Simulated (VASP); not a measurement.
# I (Pm-3m) in VASP: a series of runs

I is run at these levels: LDA; tasks: single point.

All numbers are computed with VASP 6.6.1; they aren't measurements. Logs are shortened: lines on timing, memory, paths and dates and some standing lists are left out, and cuts for length are marked.

### 1 The cell of the first run

Symmetry: Pm-3m, No. 221, cubic system. Conventional cell: a = 2.788 Å, b = 2.788 Å, c = 2.788 Å, α = 90.00°, β = 90.00°, γ = 90.00°. Within 3.7 Å of I (site symmetry m-3m) lie 6 I at 2.79 Å.

### 2 Single point, LDA (21.68 Å³/atom)

File INCAR:

```
PREC = Accurate ; ENCUT = 500
EDIFF = 1E-6 ; ISMEAR = -1
SIGMA = 0.05 ; LREAL = F
LASPH = T ; NELM = 120
ALGO = Normal ; ISIF = 2
LWAVE = F ; LCHARG = T
GGA = CA ; LELF = T
LVHAR = T ; NBANDS = 10
GGA_COMPAT = F
```

File KPOINTS:

```
regular mesh
0
Gamma
  13 13 13
```

File POSCAR:

```
I
1.0
    2.7883292647      0.0000000000      0.0000000000
    0.0000000000      2.7883292647      0.0000000000
    0.0000000000      0.0000000000      2.7883292647
I
1
Direct
    0.0000000000      0.0000000000      0.0000000000
```

Potentials or basis: VASP PAW LDA potentials, release 64 (I).

Run with:

```console
$ cat potpaw_LDA.64/I/POTCAR > POTCAR
$ mpirun -np 1 vasp_std > vasp.out
```

OUTCAR:

```text
PREC = Accurate
   ENCUT = 500
   EDIFF = 1E-6
   ISMEAR = -1
   LREAL = F
   LASPH = T
   NELM = 120
   ISIF = 2
   GGA = CA

 ion  position               nearest neighbor table
   1  0.000  0.000  0.000-

  LATTYP: Found a simple cubic cell.
 ALAT       =     2.7883292647

  Lattice vectors:

 A1 = (   2.7883292647,   0.0000000000,   0.0000000000)
 A2 = (   0.0000000000,   2.7883292647,   0.0000000000)
 A3 = (   0.0000000000,   0.0000000000,   2.7883292647)

Analysis of symmetry for initial positions (statically):
=====================================================================
 Subroutine PRICEL returns:
 Original cell was already a primitive cell.

 Routine SETGRP: Setting up the symmetry group for a
 simple cubic supercell.

 Subroutine GETGRP returns: Found 48 space group operations
 (whereof 48 operations were pure point group operations)
 out of a pool of 48 trial point group operations.

The static configuration has the point symmetry O_h .

Analysis of symmetry for dynamics (positions and initial velocities):
=====================================================================
 Subroutine PRICEL returns:
 Original cell was already a primitive cell.

 Routine SETGRP: Setting up the symmetry group for a
 simple cubic supercell.

 Subroutine GETGRP returns: Found 48 space group operations
 (whereof 48 operations were pure point group operations)
 out of a pool of 48 trial point group operations.

The dynamic configuration has the point symmetry O_h .

 Subroutine INISYM returns: Found 48 space group operations
 (whereof 48 operations are pure point group operations),
 and found     1 'primitive' translations

----------------------------------------------------------------------------------------

                                     Primitive cell

  volume of cell :      21.6786

  direct lattice vectors                    reciprocal lattice vectors
     2.788329265  0.000000000  0.000000000     0.358637702  0.000000000  0.000000000
     0.000000000  2.788329265  0.000000000     0.000000000  0.358637702  0.000000000
     0.000000000  0.000000000  2.788329265     0.000000000  0.000000000  0.358637702

  length of vectors
     2.788329265  2.788329265  2.788329265     0.358637702  0.358637702  0.358637702

  position of ions in fractional coordinates (direct lattice)
     0.000000000  0.000000000  0.000000000

  ion indices of the primitive-cell ions
   primitive index   ion index
                 1           1

----------------------------------------------------------------------------------------

 KPOINTS: regular mesh

Automatic generation of k-mesh.
 Grid dimensions read from file:
 generate k-points for:   13   13   13

 Generating k-lattice:

  Cartesian coordinates                     Fractional coordinates (reciprocal lattice)
     0.027587516  0.000000000  0.000000000     0.076923077  0.000000000  0.000000000
     0.000000000  0.027587516  0.000000000     0.000000000  0.076923077  0.000000000
     0.000000000  0.000000000  0.027587516     0.000000000  0.000000000  0.076923077

  Length of vectors
     0.027587516  0.027587516  0.027587516

  Shift w.r.t. Gamma in fractional coordinates (k-lattice)
     0.000000000  0.000000000  0.000000000

 Subroutine IBZKPT returns following result:
 ===========================================

 Found     84 irreducible k-points:

 Following reciprocal coordinates:
            Coordinates               Weight
  0.000000  0.000000  0.000000      1.000000
  0.076923  0.000000  0.000000      6.000000
  0.153846  0.000000  0.000000      6.000000
  0.230769  0.000000  0.000000      6.000000
  0.307692  0.000000  0.000000      6.000000
  0.384615  0.000000  0.000000      6.000000
[... 16 lines left out ...]
  0.307692  0.307692  0.000000     12.000000
  0.384615  0.307692  0.000000     24.000000
 [... further k-points ...]
   k-points           NKPTS =     84   k-points in BZ     NKDIM =     84   number of bands    NBANDS=     10
   number of dos      NEDOS =    301   number of ions     NIONS =      1
   total plane-waves  NPLWV =   8000
   dimension x,y,z NGX =    20 NGY =   20 NGZ =   20
   dimension x,y,z NGXF=    40 NGYF=   40 NGZF=   40
   ions per type =               1
   NGX,Y,Z   is equivalent  to a cutoff of  11.92, 11.92, 11.92 a.u.
   NGXF,Y,Z  is equivalent  to a cutoff of  23.85, 23.85, 23.85 a.u.
 SYSTEM =  unknown system
   PREC   = accura    normal or accurate (medium, high low for compatibility)
   ISTART =      0    job   : 0-new  1-cont  2-samecut
   ICHARG =      2    charge: 1-file 2-atom 10-const
   ISPIN  =      1    spin polarized calculation?
   LNONCOLLINEAR =      F non collinear calculations
   LSORBIT =      F    spin-orbit coupling
   LASPH  =      T    aspherical Exc in radial PAW
   ENCUT  =  500.0 eV  36.75 Ry    6.06 a.u.   5.08  5.08  5.08*2*pi/ulx,y,z
   NELM   =    120;   NELMIN=  2; NELMDL= -5     # of ELM steps
   EDIFF  = 0.1E-05   stopping-criterion for ELM
   LREAL  =      F    real-space projection
   EDIFFG = 0.1E-04   stopping-criterion for IOM
   NSW    =      0    number of steps for IOM
   IBRION =     -1    ionic relax: 0-MD 1-quasi-New 2-CG
   NFREE  =      0    steps in history (QN), initial steepest desc. (CG)
   ISIF   =      2    stress and relaxation
   ISYM   =      2    0-nonsym 1-usesym 2-fastsym
   POTIM  = 0.5000    time-step for ionic-motion
   TEBEG  =    0.0;   TEEND  =   0.0 temperature during run
   PSTRESS=    0.0 pullay stress
   NELECT =       7.0000    total number of electrons
   NUPDOWN=      -1.0000    fix difference up-down
   EMIN   =  10.00;   EMAX   =-10.00  energy-range for DOS
   EFERMI =   0.00;   METHOD = LEGACY
   ISMEAR =    -1;   SIGMA  =   0.05  broadening in eV -4-tet -1-fermi 0-gaus
   EFERMI_NEDOS =   21; number of points for ismear=-14 and -15
   IALGO  =     38    algorithm
   IMIX   =      4    mixing-type and parameters
     AMIX     =   0.40;   BMIX     =  1.00
     AMIX_MAG =   1.60;   BMIX_MAG =  1.00
  volume/ion in A,a.u.               =      21.68       146.29
  Fermi-wavevector in a.u.,A,eV,Ry     =   1.123130  2.122408 17.162682  1.261422
  Thomas-Fermi vector in A             =   2.259795
   LORBIT       =      0    0 simple, 1 ext, 2 COOP (PROOUT), +10 PAW based schemes
   GGA     = CA    functional components
   LHFCALC =     F    Hartree Fock is set to
   AEXX    =    0.0000 exact exchange contribution
   IVDW    =     0    specifies the selected vdW correction
   LEPSILON=     F    determine dielectric tensor
   LRPA    =     F    only Hartree local field effects (RPA)
 non-spin polarized calculation
  energy-cutoff  :      500.00
  volume of cell :       21.68
 maximum number of plane-waves:       559
   NGX = 11   NGY = 11   NGZ = 11

 number of electron       6.9999999 magnetization

 Free energy of the ion-electron system (eV)
  ---------------------------------------------------
  ext. energy  EPLUGINS =         0.00000000
  ---------------------------------------------------
  free energy    TOTEN  =         0.25075853 eV

  energy without entropy =        0.25857661  energy(sigma->0) =        0.25466757

 E-fermi :  13.4365     XC(G=0): -11.3972

 val. band max:       13.4178285191   @ k =   0.4615   0.3077   0.1538
 cond. band min:      13.4665321357   @ k =   0.4615   0.4615   0.2308
 fundamental gap:      0.0487036166
 Fermi energy:        13.4365191514

 k-point     1 :       0.0000    0.0000    0.0000
  band No.  band energies     occupation
      1      -6.2985      2.00000
      2      12.8557      1.99998
      3      12.8557      1.99998
      4      12.8557      1.99998
      5      17.7918      0.00000
      6      17.7918      0.00000
      7      20.1196      0.00000
      8      32.0043      0.00000
      9      32.0043      0.00000
     10      32.0043      0.00000

 k-point     2 :       0.0769    0.0000    0.0000
  band No.  band energies     occupation
      1      -6.1947      2.00000
      2      11.6484      2.00000
      3      12.9552      1.99987
      4      12.9552      1.99987
      5      17.8738      0.00000
      6      18.6332      0.00000
      7      20.7311      0.00000
      8      30.9350      0.00000
      9      30.9350      0.00000
     10      31.0657      0.00000

 k-point     3 :       0.1538    0.0000    0.0000
  band No.  band energies     occupation
      1      -5.8873      2.00000
      2       9.4462      2.00000
      3      13.2440      1.95835
      4      13.2440      1.95835
      5      18.1184      0.00000
      6      19.4174      0.00000
      7      22.8736      0.00000
      8      29.1221      0.00000
      9      29.1221      0.00000
     10      29.3043      0.00000

 k-point     4 :       0.2308    0.0000    0.0000
  band No.  band energies     occupation
      1      -5.3914      2.00000
      2       7.2055      2.00000
      3      13.6906      0.01234
      4      13.6906      0.01234
      5      18.5187      0.00000
      6      19.9805      0.00000
      7      25.6489      0.00000
      8      27.3471      0.00000
      9      27.3471      0.00000
     10      27.5041      0.00000
[... 222 lines left out ...]
 k-point    22 :       0.4615    0.2308    0.0000
  band No.  band energies     occupation
      1      -2.5964      2.00000
      2       3.3556      2.00000
      3       9.6522      2.00000
      4      15.9598      0.00000
      5      16.5188      0.00000
      6      22.2861      0.00000
      7      24.0394      0.00000
      8      24.5991      0.00000
      9      29.0146      0.00000
     10      29.6070      0.00000

 k-point    23 :       0.3077    0.3077    0.0000
  band No.  band energies     occupation
      1      -3.1746      2.00000
      2       6.3040      2.00000
      3       6.9023      2.00000
      4      15.6337      0.00000
      5      16.9229      0.00000
      6      21.3850      0.00000
      7      26.7630      0.00000
      8      26.8605      0.00000
      9      27.2027      0.00000
     10      27.9445      0.00000

 k-point    24 :       0.3846    0.3077    0.0000
  band No.  band energies     occupation
      1      -2.4592      2.00000
      2       4.9062      2.00000
      3       7.2160      2.00000
      4      15.5475      0.00000
      5      16.1680      0.00000
      6      22.1335      0.00000
      7      25.7229      0.00000
      8      25.8096      0.00000
      9      27.6493      0.00000
     10      28.3243      0.00000

 [... further k-points ...]

------------------------ aborting loop because EDIFF is reached ----------------------------------------

  FORCE on cell =-STRESS in cart. coord.  units (eV):
  Direction    XX          YY          ZZ          XY          YZ          ZX
  --------------------------------------------------------------------------------------
  -------------------------------------------------------------------------------------
  Total        8.6577571      8.6577571      8.6577571      0.0000000      0.0000000      0.0000000
  in kB      639.8582980    639.8582980    639.8582980      0.0000000      0.0000000      0.0000000
  external PRESSURE =     639.8582980 kB  Pullay stress =       0.0000000 kB

 VOLUME and BASIS-vectors are now :
 -----------------------------------------------------------------------------
  energy-cutoff  :      500.00
  volume of cell :       21.68
      direct lattice vectors                 reciprocal lattice vectors
     2.788329265  0.000000000  0.000000000     0.358637702  0.000000000  0.000000000
     0.000000000  2.788329265  0.000000000     0.000000000  0.358637702  0.000000000
     0.000000000  0.000000000  2.788329265     0.000000000  0.000000000  0.358637702

 POSITION                                       TOTAL-FORCE (eV/Angst)
 -----------------------------------------------------------------------------------
      0.00000      0.00000      0.00000         0.000000      0.000000      0.000000
 -----------------------------------------------------------------------------------
    total drift:                               -0.000000     -0.000000      0.000000

  FREE ENERGIE OF THE ION-ELECTRON SYSTEM (eV)
  ---------------------------------------------------
  free  energy   TOTEN  =         0.2507585272 eV

  energy  without entropy=        0.2585766104  energy(sigma->0) =        0.25466757
```

It took 8.8 s on 1 thread of Intel Xeon 8481C, shared host; peak memory 0.13 GiB.

What came out:

* Free energy: 0.2508 eV
* Pressure: 64.0 GPa
* Band gap on the k mesh: zero (an odd number of electrons rules out a gap without spin polarisation)

Levels at points of the mesh, in eV from the Fermi level:
| k point | band 1 | band 2 | band 3 | band 4 | band 5 | band 6 | band 7 | band 8 |
| --- | --- | --- | --- | --- | --- | --- | --- | --- |
| (0.00, 0.00, 0.00) | -19.74 | -0.58 | -0.58 | -0.58 | 4.36 | 4.36 | 6.68 | 18.57 |

Caveat: the cell stands under pressure; spin-orbit coupling is left out, which moves the levels of the heavy elements; an odd number of electrons without spin polarisation forces a metal; a magnetic or distorted state may lie lower.

### 3 Single point, LDA

This run uses another cell than the first one, of 18.69 Å³/atom.

File INCAR:

```
SYSTEM = I
  ALGO = Normal
  EDIFF = 1E-6
  ENCUT = 500
  GGA_COMPAT = .FALSE.
  ISIF = 2
  ISMEAR = -1
  LASPH = .TRUE.
  LCHARG = .FALSE.
  LREAL = .FALSE.
  LWAVE = .FALSE.
  NBANDS = 10
  NELM = 120
  PREC = Accurate
  SIGMA = 0.05
```

File KPOINTS:

```
k-points
0
G
  20 20 20
  0 0 0
```

File POSCAR:

```
I
1.0
    2.6537381047      0.0000000000      0.0000000000
    0.0000000000      2.6537381047      0.0000000000
    0.0000000000      0.0000000000      2.6537381047
I
1
Direct
    0.0000000000      0.0000000000      0.0000000000
```

Potentials or basis: VASP PAW LDA potentials, release 64 (I).

Run with:

```console
$ cat potpaw_LDA.64/I/POTCAR > POTCAR
$ mpirun -np 1 vasp_std > vasp.out
```

OUTCAR:

```text
SYSTEM = I
   EDIFF = 1E-6
   ENCUT = 500
   ISIF = 2
   ISMEAR = -1
   LASPH = .TRUE.
   LREAL = .FALSE.
   NELM = 120
   PREC = Accurate

 ion  position               nearest neighbor table
   1  0.000  0.000  0.000-

  LATTYP: Found a simple cubic cell.
 ALAT       =     2.6537381047

  Lattice vectors:

 A1 = (   2.6537381047,   0.0000000000,   0.0000000000)
 A2 = (   0.0000000000,   2.6537381047,   0.0000000000)
 A3 = (   0.0000000000,   0.0000000000,   2.6537381047)

Analysis of symmetry for initial positions (statically):
[... 489 lines left out ...]

 [... further k-points ...]

------------------------ aborting loop because EDIFF is reached ----------------------------------------

  FORCE on cell =-STRESS in cart. coord.  units (eV):
  Direction    XX          YY          ZZ          XY          YZ          ZX
  --------------------------------------------------------------------------------------
  -------------------------------------------------------------------------------------
  Total       12.2123298     12.2123298     12.2123298      0.0000000      0.0000000      0.0000000
  in kB     1046.9716605   1046.9716605   1046.9716605      0.0000000      0.0000000      0.0000000
  external PRESSURE =    1046.9716605 kB  Pullay stress =       0.0000000 kB

 VOLUME and BASIS-vectors are now :
 -----------------------------------------------------------------------------
  energy-cutoff  :      500.00
  volume of cell :       18.69
      direct lattice vectors                 reciprocal lattice vectors
     2.653738105  0.000000000  0.000000000     0.376826936  0.000000000  0.000000000
     0.000000000  2.653738105  0.000000000     0.000000000  0.376826936  0.000000000
     0.000000000  0.000000000  2.653738105     0.000000000  0.000000000  0.376826936

 POSITION                                       TOTAL-FORCE (eV/Angst)
 -----------------------------------------------------------------------------------
      0.00000      0.00000      0.00000         0.000000      0.000000      0.000000
 -----------------------------------------------------------------------------------
    total drift:                               -0.000000     -0.000000      0.000000

  FREE ENERGIE OF THE ION-ELECTRON SYSTEM (eV)
  ---------------------------------------------------
  free  energy   TOTEN  =         1.7930846097 eV

  energy  without entropy=        1.7984446510  energy(sigma->0) =        1.79576463
```

stdout:

```text
POSCAR found type information on POSCAR I
 POSCAR found :  1 types and       1 ions
 scaLAPACK will be used
 LDA part: xc-table for (Slater(with rela. corr.)+CA(PZ))
 , standard interpolation
 POSCAR, INCAR and KPOINTS ok, starting setup
 FFT: planning ... GRIDC
 FFT: planning ... GRID_SOFT
 FFT: planning ... GRID
 WAVECAR not read
 entering main loop
```

Run time: 25 s. Hardware: 1 thread of Intel Xeon 8481C, shared host; peak memory 0.15 GiB.

Results:

| Property | Result |
| --- | --- |
| Free energy | 1.7931 eV |
| Pressure | 104.7 GPa |
| Band gap on the k mesh | zero (an odd number of electrons rules out a gap without spin polarisation) |

Levels at points of the mesh, in eV from the Fermi level:
```csv
k point,band 1,band 2,band 3,band 4,band 5,band 6,band 7,band 8,band 9
"(0.00, 0.00, 0.00)",-21.58,-0.44,-0.44,-0.44,4.14,4.14,7.63,18.86,18.86
"(0.50, 0.00, 0.00)",-18.03,-12.70,2.49,2.49,6.98,8.95,9.57,10.68,10.68
"(0.50, 0.50, 0.00)",-14.13,-9.95,-9.95,-2.07,5.67,11.89,11.89,13.53,13.54
"(0.50, 0.50, 0.50)",-9.50,-7.33,-7.33,-7.33,1.45,1.45,1.45,4.17,26.95
```

Caveat: the cell stands under pressure; spin-orbit coupling is left out, which moves the levels of the heavy elements; an odd number of electrons without spin polarisation forces a metal; a magnetic or distorted state may lie lower.

The gap in the log of VASP goes by the Fermi energy; the results here count the filled bands.